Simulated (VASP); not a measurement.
# SnO (Romarchite) (P4/nmm) in VASP: elastic constants with PBE

Aim: the elastic constants of SnO (Romarchite) with PBE.

Program: VASP 6.6.1. These are calculated values, not measurements. Logs are shortened: lines on timing, memory, paths and dates and some standing lists are left out, and cuts for length are marked.

**1. The cell of the first run**

It takes space group P4/nmm (No. 129, tetragonal). The conventional cell has a = 3.799 Å, b = 3.799 Å, c = 4.841 Å, α = 90.00°, β = 90.00°, γ = 90.00°. Sn (site symmetry 4mm) has 4 O at 2.22 Å within 2.9 Å. O (site symmetry -4m2) has 4 Sn at 2.22 Å and 4 O at 2.69 Å within 2.9 Å.

**2. Elastic constants, PBE**

INCAR reads:

```
SYSTEM = SnO
ALGO = Normal ; EDIFF = 1E-8
ENCUT = 600 ; GGA = PE
IBRION = 6 ; ISIF = 3
ISMEAR = -1 ; LASPH = .TRUE.
LCHARG = .TRUE. ; LREAL = .FALSE.
LWAVE = .FALSE. ; NBANDS = 28
NELM = 80 ; NFREE = 2
NSW = 1 ; POTIM = 0.015
PREC = Accurate ; SIGMA = 0.1
```

KPOINTS reads:

```
k-points
0
G
  6 6 6
  0 0 0
```

POSCAR reads:

```
SnO
1.0
    3.7986000000      0.0000000000      0.0000000000
    0.0000000000      3.7986000000      0.0000000000
    0.0000000000      0.0000000000      4.8408000000
Sn O
2 2
Direct
    0.5000000000      0.0000000000      0.2369000000
    1.0000000000      0.5000000000      0.7631000000
    1.0000000000      0.0000000000      0.0000000000
    0.5000000000      0.5000000000      0.0000000000
```

Potentials or basis: VASP PAW PBE potentials, release 64 (Sn_d, O).

The run is started by

```
$ cat potpaw_PBE.64/Sn_d/POTCAR potpaw_PBE.64/O/POTCAR > POTCAR
$ mpirun -np 1 vasp_std > vasp.out
```

OUTCAR:

```text
SYSTEM = SnO
   EDIFF = 1E-8
   ENCUT = 600
   GGA = PE
   IBRION = 6
   ISIF = 3
   ISMEAR = -1
   LASPH = .TRUE.
   LREAL = .FALSE.
   NELM = 80
   NFREE = 2
   NSW = 1
   POTIM = 0.015
   PREC = Accurate

 ion  position               nearest neighbor table
   1  0.500  0.000  0.237-   3 2.22   4 2.22   4 2.22   3 2.22   2 3.53   2 3.53   2 3.53   2 3.53
                             2 3.70   2 3.70   2 3.70   2 3.70
   2  0.000  0.500  0.763-   3 2.22   4 2.22   3 2.22   4 2.22   1 3.53   1 3.53   1 3.53   1 3.53
                             1 3.70   1 3.70   1 3.70   1 3.70
   3  0.000  0.000  0.000-   1 2.22   2 2.22   2 2.22   1 2.22
   4  0.500  0.500  0.000-   1 2.22   2 2.22   1 2.22   2 2.22

  LATTYP: Found a simple tetragonal cell.
 ALAT       =     3.7986000000
 C/A-ratio  =     1.2743642395

  Lattice vectors:

 A1 = (   3.7986000000,   0.0000000000,   0.0000000000)
 A2 = (   0.0000000000,   3.7986000000,   0.0000000000)
 A3 = (   0.0000000000,   0.0000000000,   4.8408000000)

Analysis of symmetry for initial positions (statically):
=====================================================================
 Subroutine PRICEL returns:
 Original cell was already a primitive cell.

 Routine SETGRP: Setting up the symmetry group for a
 simple tetragonal supercell.

 Subroutine GETGRP returns: Found 16 space group operations
 (whereof  8 operations were pure point group operations)
 out of a pool of 16 trial point group operations.

The static configuration has the point symmetry D_2d.
 The point group associated with its full space group is D_4h.

Analysis of symmetry for dynamics (positions and initial velocities):
=====================================================================
 Subroutine PRICEL returns:
 Original cell was already a primitive cell.

 Routine SETGRP: Setting up the symmetry group for a
 simple tetragonal supercell.

 Subroutine GETGRP returns: Found 16 space group operations
 (whereof  8 operations were pure point group operations)
 out of a pool of 16 trial point group operations.

The dynamic configuration has the point symmetry D_2d.
 The point group associated with its full space group is D_4h.

 Subroutine INISYM returns: Found 16 space group operations
 (whereof  8 operations are pure point group operations),
 and found     1 'primitive' translations

----------------------------------------------------------------------------------------

                                     Primitive cell

  volume of cell :      69.8497

  direct lattice vectors                    reciprocal lattice vectors
     3.798600000  0.000000000  0.000000000     0.263254883  0.000000000  0.000000000
     0.000000000  3.798600000  0.000000000     0.000000000  0.263254883  0.000000000
     0.000000000  0.000000000  4.840800000     0.000000000  0.000000000  0.206577425

  length of vectors
     3.798600000  3.798600000  4.840800000     0.263254883  0.263254883  0.206577425

  position of ions in fractional coordinates (direct lattice)
     0.500000000  0.000000000  0.236900000
     0.000000000  0.500000000  0.763100000
     0.000000000  0.000000000  0.000000000
     0.500000000  0.500000000  0.000000000

  ion indices of the primitive-cell ions
   primitive index   ion index
                 1           1
                 2           2
                 3           3
                 4           4

[... 113 lines left out ...]
 Free energy of the ion-electron system (eV)
  ---------------------------------------------------
  ext. energy  EPLUGINS =         0.00000000
  ---------------------------------------------------
  free energy    TOTEN  =       -22.66682543 eV

  energy without entropy =      -22.66125427  energy(sigma->0) =      -22.66403985

------------------------ aborting loop because EDIFF is reached ----------------------------------------

  FORCE on cell =-STRESS in cart. coord.  units (eV):
  Direction    XX          YY          ZZ          XY          YZ          ZX
  --------------------------------------------------------------------------------------
  -------------------------------------------------------------------------------------
  Total        2.3003319      2.3003319      1.8390980      0.0000000      0.0000000      0.0000000
  in kB       52.7638909     52.7638909     42.1843341      0.0000000      0.0000000      0.0000000
  external PRESSURE =      49.2373720 kB  Pullay stress =       0.0000000 kB
[... 95 lines left out ...]
  FREE ENERGIE OF THE ION-ELECTRON SYSTEM (eV)
  ---------------------------------------------------
  free  energy   TOTEN  =       -22.6235596053 eV

  energy  without entropy=      -22.6174393149  energy(sigma->0) =      -22.62049946

[... ionic steps 4 to 18 ...]

--------------------------------------- Ionic step       19  -------------------------------------------

 number of electron      40.0000021 magnetization

------------------------ aborting loop because EDIFF is reached ----------------------------------------
[... 71 lines left out ...]
--------------------------------------- Ionic step       21  -------------------------------------------

 number of electron      40.0000024 magnetization

 Free energy of the ion-electron system (eV)
  ---------------------------------------------------
  ext. energy  EPLUGINS =         0.00000000
  ---------------------------------------------------
  free energy    TOTEN  =       -22.66599349 eV

  energy without entropy =      -22.66041910  energy(sigma->0) =      -22.66320630

 E-fermi :   7.3510     XC(G=0): -10.2681

 val. band max:        7.3220295985   @ k =   0.5000   0.5000   0.0000
 cond. band min:       7.7234169249   @ k =   0.5000   0.5000   0.1667
 fundamental gap:      0.4013873264
 Fermi energy:         7.3510339194

 k-point     1 :       0.0000    0.0000    0.0000
  band No.  band energies     occupation
      1     -14.8321      2.00000
      2     -14.3759      2.00000
      3     -14.3752      2.00000
      4     -14.3726      2.00000
      5     -14.3288      2.00000
      6     -14.3217      2.00000
[... 733 lines left out ...]
     27      16.4252      0.00000
     28      16.4362      0.00000

 [... further k-points ...]
[... 5 lines left out ...]
  --------------------------------------------------------------------------------------
  -------------------------------------------------------------------------------------
  Total        2.1858175      2.4190644      1.8396015      0.0000000      0.0000000      0.0000000
  in kB       50.1372169     55.4873194     42.1958825      0.0000000      0.0000000      0.0000000
  external PRESSURE =      49.2734729 kB  Pullay stress =       0.0000000 kB
[... 19 lines left out ...]
  FREE ENERGIE OF THE ION-ELECTRON SYSTEM (eV)
  ---------------------------------------------------
  free  energy   TOTEN  =       -22.6659934912 eV

  energy  without entropy=      -22.6604191049  energy(sigma->0) =      -22.66320630

 INTERNAL STRAIN TENSORS FROM STRAINED CELLS
 ============================================

 INTERNAL STRAIN TENSOR FOR ION    1 for displacements in x,y,z  (eV/Angst):
          X           Y           Z          XY          YZ          ZX
  --------------------------------------------------------------------------------
  x     0.00000     0.00000     0.00000     0.00000     0.00000    -6.35012
  y     0.00000     0.00000    -0.00000     0.00000    -6.95882     0.00000
  z   -12.88465   -12.88161   -18.91078    -0.00092     0.00062     0.00059

 INTERNAL STRAIN TENSORS FROM DISPLACED ATOMS
 ============================================

 INTERNAL STRAIN TENSOR FOR ION    1 for displacements in x,y,z  (eV/Angst):
          X           Y           Z          XY          YZ          ZX
  --------------------------------------------------------------------------------
  x     0.00000     0.00000     0.00000     0.00000     0.00000    -6.35346
  y     0.00000     0.00000     0.00000     0.00000    -6.35349     0.00000
  z   -12.85438   -12.85438   -18.29563     0.00000     0.00000     0.00000

 INTERNAL STRAIN TENSOR FOR ION    4 for displacements in x,y,z  (eV/Angst):
          X           Y           Z          XY          YZ          ZX
  --------------------------------------------------------------------------------
  x     0.00000     0.00000     0.00000     0.00000     0.00000    -4.45794
  y     0.00000     0.00000     0.00000     0.00000     4.45797     0.00000
  z    -7.76838     7.76838     0.00000     0.00000     0.00000     0.00000

 Eigenvectors and eigenvalues of the dynamical matrix
 ----------------------------------------------------

   1 f  =   14.207614 THz    89.269068 2PiTHz  473.914974 cm-1    58.757942 meV
             X         Y         Z           dx          dy          dz
      1.899300  0.000000  1.146786    -0.030145    0.044676    0.000000
      0.000000  1.899300  3.694014     0.030145   -0.044676   -0.000000
      0.000000  0.000000  0.000000     0.394357    0.584447   -0.000000
      1.899300  1.899300  0.000000    -0.394357   -0.584447   -0.000000
[... 71 lines left out ...]
  12 f/i=    0.003121 THz     0.019611 2PiTHz    0.104112 cm-1     0.012908 meV
             X         Y         Z           dx          dy          dz
      1.899300  0.000000  1.146786    -0.516909    0.416295    0.000000
      0.000000  1.899300  3.694014    -0.516909    0.416295    0.000000
      0.000000  0.000000  0.000000    -0.189984    0.153004    0.000000
      1.899300  1.899300  0.000000    -0.189984    0.153004    0.000000

--------------------------------------------------------------------------------------------------------

 ELASTIC MODULI CONTR FROM IONIC RELAXATION (kBar)
 Direction    XX          YY          ZZ          XY          YZ          ZX
 --------------------------------------------------------------------------------
 XX        -766.0649    -13.6820   -554.9064      0.0000      0.0000      0.0000
 YY         -13.6820   -766.0649   -554.9064      0.0000      0.0000      0.0000
 ZZ        -554.9064   -554.9064   -789.7977      0.0000      0.0000      0.0000
 XY           0.0000      0.0000      0.0000      0.0000      0.0000      0.0000
 YZ           0.0000      0.0000      0.0000      0.0000   -294.4867     -0.0000
 ZX           0.0000      0.0000      0.0000      0.0000     -0.0000   -294.4836
 --------------------------------------------------------------------------------

 TOTAL ELASTIC MODULI (kBar)
 Direction    XX          YY          ZZ          XY          YZ          ZX
 --------------------------------------------------------------------------------
 XX         904.9898    881.7270    135.5838      0.0000      0.0000      0.0000
 YY         881.7270    904.9898    135.5838      0.0000      0.0000      0.0000
 ZZ         135.5838    135.5838    370.0824      0.0000      0.0000      0.0000
 XY           0.0000      0.0000      0.0000    832.3674      0.0000      0.0000
 YZ           0.0000      0.0000      0.0000      0.0000    278.1170     -0.0000
 ZX           0.0000      0.0000      0.0000      0.0000     -0.0000    278.1183
 --------------------------------------------------------------------------------
```

Run time: 15 min. Hardware: 1 thread of Intel Xeon 6975P-C (Granite Rapids), shared host; peak memory 0.4 GiB.

What came out:

```yaml
Voigt_bulk_modulus: 55 GPa
Highest_phonon_frequency_at_Γ_LO-TO_splitting_left_out: 474 cm⁻¹
```

Phonon frequencies in cm⁻¹ (negative: imaginary):
| q point | frequencies |
| --- | --- |
| (0.000, 0.000, 0.000) | 0 0 0 118 118 211 287 287 354 379 474 474 |

Elastic tensor in Voigt notation (GPa, in the Cartesian axes of the cell as first typed):
```
96 93 18  0  0  0
93 96 18  0  0  0
18 18 41  0  0  0
 0  0  0 28  0  0
 0  0  0  0 28  0
 0  0  0  0  0 83
```

Clamped-ion elastic tensor (GPa):
```
172  95  74   0   0   0
 95 172  74   0   0   0
 74  74 120   0   0   0
  0   0   0  57   0   0
  0   0   0   0  57   0
  0   0   0   0   0  83
```

Pressure term: the pressures along x, y and z are 5.3, 5.3 and 4.2 GPa, from the first "in kB" line of OUTCAR. By the convention of its IBRION = 6 tables, VASP leaves the pressure out of the nine constants of the upper-left block (C11, C12, …, C33). The slopes of stress against strain, which give the moduli and decide stability, include it. So each of those nine had the mean of the pressures along its two axes added, and the others, such as C44, are unchanged. For a stress that isn't hydrostatic this is approximate, and the constants may still be off by about 1.1 GPa. That makes C11 96 GPa in place of 90, and the Voigt bulk modulus 55 GPa in place of 50. The table in the OUTCAR excerpt is as VASP printed it.

Caveat: the cell is under stress, which shifts elastic constants; spin-orbit coupling is left out, which moves the levels of the heavy elements.
